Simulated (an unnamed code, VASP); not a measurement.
# One calculation of AlNi, two programs

Contents of INCAR:

```
PREC = Accurate
ENCUT = 520
EDIFF = 1E-6
ISMEAR = 0
SIGMA = 0.15
LREAL = F
LASPH = T
NELM = 100
ALGO = Fast
ISIF = 2
LWAVE = F
LCHARG = T
GGA = PS
LELF = T
LVHAR = T
NBANDS = 14
```

The input KPOINTS:

```
regular mesh
0
Gamma
  16 16 16
```

File POSCAR:

```
AlNi
1.0
    2.0211996418     -2.0211459310      0.0000000000
    2.0211996418      2.0211459310      0.0000000000
    0.0000000000      0.0000000000      2.8688666946
Al Ni
1 1
Direct
   -0.0265885805      0.0000000000     -0.0331141214
    0.5122228531      0.5000000000      0.5152226646
```

Input for the unnamed code:

```yaml
crystal:
  lattice:
    - [2.0211996418, -2.021145931, 0.0]
    - [2.0211996418, 2.021145931, 0.0]
    - [0.0, 0.0, 2.8688666946]
  atoms:
    - { symbol: Al, position: [-0.0265885805, 0.0, -0.0331141214] }
    - { symbol: Ni, position: [0.5122228531, 0.5, 0.5152226646] }
basis:
  ecutwfc: 520.0
kpoints:
  mp_grid: { grid: [16, 16, 16] }
hamiltonian:
  xc: pbesol
  pseudopotentials: { kind: paw, paw: { folder: soft_1 } }
scf:
  occupations: { method: gaussian, width: 0.15 }
output:
  forces: true
  stress: true
  eigenvalues: true
```

Change from the starting cell: mode 4 frozen in at -0.076 Å and mode 6 at -0.095 Å (largest displacements).

Alike in both runs: task single point; functional PBEsol; k mesh 16 × 16 × 16; occupations gaussian, width 0.15 eV; no spin polarisation.

|  | VASP | unnamed code |
| --- | --- | --- |
| version | VASP 6.6.1 | unnamed code |
| potentials or method | VASP PAW PBE potentials, release 64 (Al, Ni) | scalar-relativistic, plane waves, PAW |
| plane-wave cutoff (eV) | 520 | 520 |
| valence electrons in the cell | 13 | 21 |

|  | VASP | unnamed code | unnamed code less VASP |
| --- | --- | --- | --- |
| gap on the k mesh at the Fermi level (eV) | none | none | - |
| pressure (GPa) | 2.5 | 2.2 | -0.30 |
| traceless stress, the component that is largest in VASP (GPa) | -1.66 | -1.65 | +0.017 |
| rms of the force components (eV/Å) | 0.674 | 0.669 | -0.0052 |

VASP's potentials were made for PBE, not for PBEsol, and the unnamed code warns of the same on its side. Atom by atom the forces differ by 0.005 eV/Å (rms over components). A gap of «none» marks a metal or a gap that the smearing closes. VASP's potentials hold 13 valence electrons a cell and the unnamed code's 21, so a difference there can come from the potentials and not from the codes. The unnamed code's warnings: near symmetry operations not taken.

Time and hardware:

|  | unnamed code | VASP |
| --- | --- | --- |
| wall time | 13 s | not given |
| run on | 4 threads | 1 core |
| processor | Intel Xeon 6975P-C (Granite Rapids) | Intel Xeon Platinum 8488C (Sapphire Rapids) |
| launch command | `dft run input.yaml --threads 4 --pin off --max-ram 8192MiB --backend cpu --events-out ev --progress --plain --runs-dir out` | `mpirun -np 1 vasp_std > vasp.out` |

Each time is that of a single run on a shared host, so it is rough. A run may also have computed things that aren't shown. The unnamed code was a development build. These times show the scale of the cost.
